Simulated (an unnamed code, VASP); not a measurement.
**One calculation of TiSn2, two programs**

Contents of INCAR:

```
  ALGO = Normal
  EDIFF = 1E-6
  EDIFFG = -0.04
  ENCUT = 600
  GGA = PE
  IBRION = 2
  ISIF = 3
  ISMEAR = 0
  LASPH = True
  LCHARG = False
  LREAL = False
  LWAVE = False
  NELM = 80
  NSW = 90
  PREC = Accurate
  SIGMA = 0.1
```

KPOINTS

```
k-points
0
Gamma
  6 6 6
```

POSCAR

```
TiSn2
1.0
   -2.1960342775      2.1960342775      3.6017220285
    2.1960342775     -2.1960342775      3.6017220285
    2.1960342775      2.1960342775     -3.6017220285
Ti Sn
1 2
Direct
    0.0000000000      0.0000000000      0.0000000000
    0.5930000000      0.5930000000      0.0000000000
    0.4070000000      0.4070000000      0.0000000000
```

Input for the unnamed code:

```yaml
crystal:
  lattice:
    - [-2.1960342775, 2.1960342775, 3.6017220285]
    - [2.1960342775, -2.1960342775, 3.6017220285]
    - [2.1960342775, 2.1960342775, -3.6017220285]
  atoms:
    - { symbol: Ti, position: [0.0, 0.0, 0.0] }
    - { symbol: Sn, position: [0.593, 0.593, 0.0] }
    - { symbol: Sn, position: [0.407, 0.407, 0.0] }
basis:
  ecutwfc: 420
kpoints:
  mp_grid: { grid: [6, 6, 6] }
hamiltonian:
  xc: pbe
scf:
  occupations: { method: gaussian, width: 0.1 }
  lower_state_search: "off"
output:
  forces: true
  stress: true
  eigenvalues: true
relax:
  adjacent_minimum: "off"
  f_tol: 0.04
  max_steps: 70
  cell: { stress_tol: 0.4 }
```

Alike in both runs: task relaxation of cell and atoms; functional PBE; k mesh 6 × 6 × 6; occupations gaussian, width 0.1 eV; no spin polarisation.

|  | VASP | unnamed code |
| --- | --- | --- |
| version | VASP 6.6.1 | unnamed code |
| potentials or method | VASP PAW PBE potentials, release 64 (Ti_sv, Sn_d) | scalar-relativistic, plane waves, PAW |
| plane-wave cutoff (eV) | 600 | 420 |
| valence electrons in the cell | 40 | 40 |

```tsv
	VASP	unnamed code	unnamed code less VASP
gap on the k mesh at the Fermi level, each at its own relaxed structure (eV)	none	none	-
relaxed volume (Å³/atom)	25.64	21.51	-4.125
relaxed length of the cell vector where the two differ most in proportion (Å)	7.357	5.542	-1.8144
```

A gap of «none» marks a metal or a gap that the smearing closes. One of these differences is far larger than is usual between the two programs; its cause wasn't traced.

How long it took:

|  | unnamed code | VASP |
| --- | --- | --- |
| wall time | 55 s | not given |
| run on | 1 thread | 1 core |
| processor | Arm Neoverse V2 | Intel Xeon 6975P-C (Granite Rapids) |
| launch command | `dft run input.yaml --threads 1 --pin off --max-ram 2560MiB --backend cpu --events-out ev --progress --plain --runs-dir out` | `mpirun -np 1 vasp_std > vasp.out` |

Each run was timed once on a host shared with other jobs, which can slow it. The unnamed code's time covers its whole relaxation, of 16 steps. The unnamed code was a development build.
